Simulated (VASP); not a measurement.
# TiIn2 (Fm-3m) in VASP: a series of runs

Runs on TiIn2. Level: PBE. Tasks: single point.

All numbers are computed with VASP 6.6.1; they aren't measurements. Logs are shortened: lines on timing, memory, paths and dates and some standing lists are left out, and cuts for length are marked.

### Step 1. The cell of the first run

Symmetry: Fm-3m, No. 225, cubic system. Conventional cell: a = 6.671 Å, b = 6.671 Å, c = 6.671 Å, α = 90.00°, β = 90.00°, γ = 90.00°. Within 3.8 Å of Ti (site symmetry m-3m) lie 8 In at 2.89 Å. Within 3.8 Å of In (site symmetry -43m) lie 4 Ti at 2.89 Å and 6 In at 3.34 Å.

The cell was generated, and may not be a known phase.

### Step 2. Single point, PBE, collinear spin

INCAR

```
PREC = Accurate
ENCUT = 500
EDIFF = 1E-6
ISMEAR = 0
SIGMA = 0.1
LREAL = False
LASPH = True
NELM = 200
ALGO = Normal
ISIF = 2
LWAVE = False
LCHARG = False
ISPIN = 2
MAGMOM = 1 0 0
LORBIT = 11
LMAXMIX = 4
GGA = PE
NBANDS = 30
GGA_COMPAT = False
```

KPOINTS

```
regular mesh
0
Gamma
  4 4 4
```

POSCAR

```
TiIn2
1.0
    0.0000000000      3.3353189219      3.3353189219
    3.3353189219      0.0000000000      3.3353189219
    3.3353189219      3.3353189219      0.0000000000
Ti In
1 2
Direct
    0.5000000000      0.5000000000      0.5000000000
    0.2500000000      0.2500000000      0.2500000000
    0.7500000000      0.7500000000      0.7500000000
```

Potentials or basis: VASP PAW PBE potentials, release 64 (Ti_sv, In_d).

The run is started by

```
cat potpaw_PBE.64/Ti_sv/POTCAR potpaw_PBE.64/In_d/POTCAR > POTCAR
mpirun -np 1 vasp_std > vasp.out
```

OUTCAR:

```text
PREC = Accurate
   ENCUT = 500
   EDIFF = 1E-6
   ISMEAR = 0
   LREAL = False
   LASPH = True
   NELM = 200
   ISIF = 2
   ISPIN = 2
   LORBIT = 11
   GGA = PE

 ion  position               nearest neighbor table
   1  0.500  0.500  0.500-   2 2.89   2 2.89   2 2.89   3 2.89   3 2.89   3 2.89   3 2.89   2 2.89

   2  0.250  0.250  0.250-   1 2.89   1 2.89   1 2.89   1 2.89   3 3.34   3 3.34   3 3.34   3 3.34
                             3 3.34   3 3.34
   3  0.750  0.750  0.750-   1 2.89   1 2.89   1 2.89   1 2.89   2 3.34   2 3.34   2 3.34   2 3.34
                             2 3.34   2 3.34

  LATTYP: Found a face centered cubic cell.
 ALAT       =     6.6706378438

  Lattice vectors:

 A1 = (   0.0000000000,   3.3353189219,   3.3353189219)
 A2 = (   3.3353189219,   0.0000000000,   3.3353189219)
 A3 = (   3.3353189219,   3.3353189219,   0.0000000000)

Analysis of symmetry for initial positions (statically):
=====================================================================
 Subroutine PRICEL returns:
 Original cell was already a primitive cell.

 Routine SETGRP: Setting up the symmetry group for a
 face centered cubic supercell.

 Subroutine GETGRP returns: Found 48 space group operations
 (whereof 48 operations were pure point group operations)
 out of a pool of 48 trial point group operations.

The static configuration has the point symmetry O_h .

Analysis of symmetry for dynamics (positions and initial velocities):
=====================================================================
 Subroutine PRICEL returns:
 Original cell was already a primitive cell.

 Routine SETGRP: Setting up the symmetry group for a
 face centered cubic supercell.

 Subroutine GETGRP returns: Found 48 space group operations
 (whereof 48 operations were pure point group operations)
 out of a pool of 48 trial point group operations.

The dynamic configuration has the point symmetry O_h .

Analysis of structural, dynamic, and magnetic symmetry:
=====================================================================
 Subroutine PRICEL returns:
 Original cell was already a primitive cell.

 Routine SETGRP: Setting up the symmetry group for a
 face centered cubic supercell.

 Subroutine GETGRP returns: Found 48 space group operations
 (whereof 48 operations were pure point group operations)
 out of a pool of 48 trial point group operations.

[... 107 lines left out ...]
  Fermi-wavevector in a.u.,A,eV,Ry     =   1.309751  2.475070 23.340075  1.715447
  Thomas-Fermi vector in A             =   2.440328
   LORBIT       =     11    0 simple, 1 ext, 2 COOP (PROOUT), +10 PAW based schemes
   GGA     = PE    functional components
   LHFCALC =     F    Hartree Fock is set to
   AEXX    =    0.0000 exact exchange contribution
   IVDW    =     0    specifies the selected vdW correction
   LEPSILON=     F    determine dielectric tensor
   LRPA    =     F    only Hartree local field effects (RPA)
 spin polarized calculation
 Gauss-broadening in eV      SIGMA  =   0.10
  energy-cutoff  :      500.00
  volume of cell :       74.21
 maximum number of plane-waves:      1893
 NGX is ok and might be reduce to    36

 number of electron      38.0000017 magnetization       0.0023632

 Free energy of the ion-electron system (eV)
  ---------------------------------------------------
  ext. energy  EPLUGINS =         0.00000000
  ---------------------------------------------------
  free energy    TOTEN  =       -12.30721406 eV

  energy without entropy =      -12.29329744  energy(sigma->0) =      -12.30025575

 E-fermi :   6.8157     XC(G=0): -10.1489

 val. band max:        6.8146184170   @ k =   0.5000   0.0000   0.0000
 cond. band min:       6.8305904414   @ k =  -0.2500   0.5000   0.2500
 fundamental gap:      0.0159720244
 Fermi energy:         6.8156526589

 spin component 1

 k-point     1 :       0.0000    0.0000    0.0000
  band No.  band energies     occupation
      1     -50.5454      1.00000
      2     -26.8185      1.00000
      3     -26.8185      1.00000
      4     -26.8185      1.00000
      5      -7.6118      1.00000
      6      -7.6118      1.00000
[... 253 lines left out ...]
     29      16.7311      0.00000
     30      18.2649      0.00000
 Fermi energy:         6.8156526589

 spin component 2

 k-point     1 :       0.0000    0.0000    0.0000
  band No.  band energies     occupation
      1     -50.5437      1.00000
      2     -26.8167      1.00000
      3     -26.8167      1.00000
      4     -26.8167      1.00000
      5      -7.6118      1.00000
      6      -7.6118      1.00000
[... 253 lines left out ...]
     29      16.7316      0.00000
     30      18.2652      0.00000

------------------------ aborting loop because EDIFF is reached ----------------------------------------

  FORCE on cell =-STRESS in cart. coord.  units (eV):
  Direction    XX          YY          ZZ          XY          YZ          ZX
  --------------------------------------------------------------------------------------
  -------------------------------------------------------------------------------------
  Total       -0.0311075     -0.0311075     -0.0311075     -0.0000000      0.0000000      0.0000000
  in kB       -0.6716358     -0.6716358     -0.6716358     -0.0000000      0.0000000      0.0000000
  external PRESSURE =      -0.6716358 kB  Pullay stress =       0.0000000 kB

 VOLUME and BASIS-vectors are now :
 -----------------------------------------------------------------------------
  energy-cutoff  :      500.00
  volume of cell :       74.21
      direct lattice vectors                 reciprocal lattice vectors
     0.000000000  3.335318922  3.335318922    -0.149910702  0.149910702  0.149910702
     3.335318922  0.000000000  3.335318922     0.149910702 -0.149910702  0.149910702
     3.335318922  3.335318922  0.000000000     0.149910702  0.149910702 -0.149910702

 POSITION                                       TOTAL-FORCE (eV/Angst)
 -----------------------------------------------------------------------------------
      3.33532      3.33532      3.33532         0.000000      0.000000      0.000000
      1.66766      1.66766      1.66766        -0.000000     -0.000000     -0.000000
      5.00298      5.00298      5.00298         0.000000      0.000000      0.000000
 -----------------------------------------------------------------------------------
    total drift:                                0.000000      0.000000      0.000000

  FREE ENERGIE OF THE ION-ELECTRON SYSTEM (eV)
  ---------------------------------------------------
  free  energy   TOTEN  =       -12.3072140649 eV

  energy  without entropy=      -12.2932974370  energy(sigma->0) =      -12.30025575

 total charge

# of ion       s       p       d       tot
------------------------------------------
    1        2.199   6.063   1.914  10.176
    2        0.917   0.715   9.837  11.469
    3        0.917   0.715   9.837  11.469
--------------------------------------------------
tot          4.033   7.493  21.588  33.114

 magnetization (x)

# of ion       s       p       d       tot
------------------------------------------
    1        0.000   0.000   0.002   0.002
    2       -0.000   0.000   0.000   0.000
    3       -0.000   0.000   0.000   0.000
--------------------------------------------------
tot          0.000   0.000   0.002   0.002
```

stdout:

```text
POSCAR found type information on POSCAR TiIn
 POSCAR found :  2 types and       3 ions
 scaLAPACK will be used
 LDA part: xc-table for (Slater+PW92), standard interpolation
 POSCAR, INCAR and KPOINTS ok, starting setup
 FFT: planning ... GRIDC
 FFT: planning ... GRID_SOFT
 FFT: planning ... GRID
 WAVECAR not read
 entering main loop
```

Wall time 2.1 min (1 thread of Intel Xeon 8259CL, shared host); peak memory 0.24 GiB.

Results:

```
Free energy                                           : -12.3072 eV
Pressure                                              : -0.1 GPa
Band gap on the k mesh                                : zero (filled and empty bands overlap)
Net moment                                            : 0.00 μB per cell
Valence electrons inside the program's atomic spheres : Ti 10.18; In 11.47
```

Caveat: the k points lie up to 0.41 Å⁻¹ apart, too coarse for converged energies and pressures of a metal; spin-orbit coupling is left out, which moves the levels of the heavy elements.

### Step 3. Single point, PBE

This run uses another cell than the first one, of 24.68 Å³/atom.

INCAR

```
PREC = Accurate
ENCUT = 500
EDIFF = 1E-6
ISMEAR = 0
SIGMA = 0.1
LREAL = False
LASPH = True
NELM = 120
ALGO = Normal
ISIF = 2
LWAVE = False
LCHARG = False
GGA = PE
NBANDS = 26
GGA_COMPAT = False
```

KPOINTS

```
regular mesh
0
Gamma
  12 12 12
```

POSCAR

```
TiIn2
1.0
    0.0000000000      3.3327859451      3.3327859451
    3.3327859451      0.0000000000      3.3327859451
    3.3327859451      3.3327859451      0.0000000000
Ti In
1 2
Direct
    0.5000000000      0.5000000000      0.5000000000
    0.2500000000      0.2500000000      0.2500000000
    0.7500000000      0.7500000000      0.7500000000
```

Potentials or basis: VASP PAW PBE potentials, release 64 (Ti_sv, In_d).

The run is started by

```
cat potpaw_PBE.64/Ti_sv/POTCAR potpaw_PBE.64/In_d/POTCAR > POTCAR
mpirun -np 1 vasp_std > vasp.out
```

Wall time 3.8 min (1 thread of Intel Xeon 8259CL, shared host); peak memory 0.28 GiB.

Results (log left out):

* Free energy: -12.2873 eV
* Pressure: 0.0 GPa
* Band gap on the k mesh: zero (bands 19 and 20 overlap by 0.78 eV)

Levels at points of the mesh, in eV from the Fermi level:
| k point | band 15 | band 16 | band 17 | band 18 | band 19 | band 20 | band 21 | band 22 | band 23 | band 24 |
| --- | --- | --- | --- | --- | --- | --- | --- | --- | --- | --- |
| (0.00, 0.00, 0.00) | -8.56 | -1.55 | -1.55 | -1.55 | 0.11 | 0.47 | 0.47 | 4.49 | 4.49 | 4.49 |
| (0.50, 0.00, 0.00) | -6.28 | -5.78 | -0.99 | -0.99 | -0.04 | 0.54 | 0.54 | 1.43 | 1.43 | 2.82 |
| (0.50, 0.50, 0.00) | -5.70 | -3.95 | -3.81 | -1.24 | -1.24 | 0.27 | 0.27 | 0.50 | 0.57 | 2.73 |

Caveat: spin-orbit coupling is left out, which moves the levels of the heavy elements.
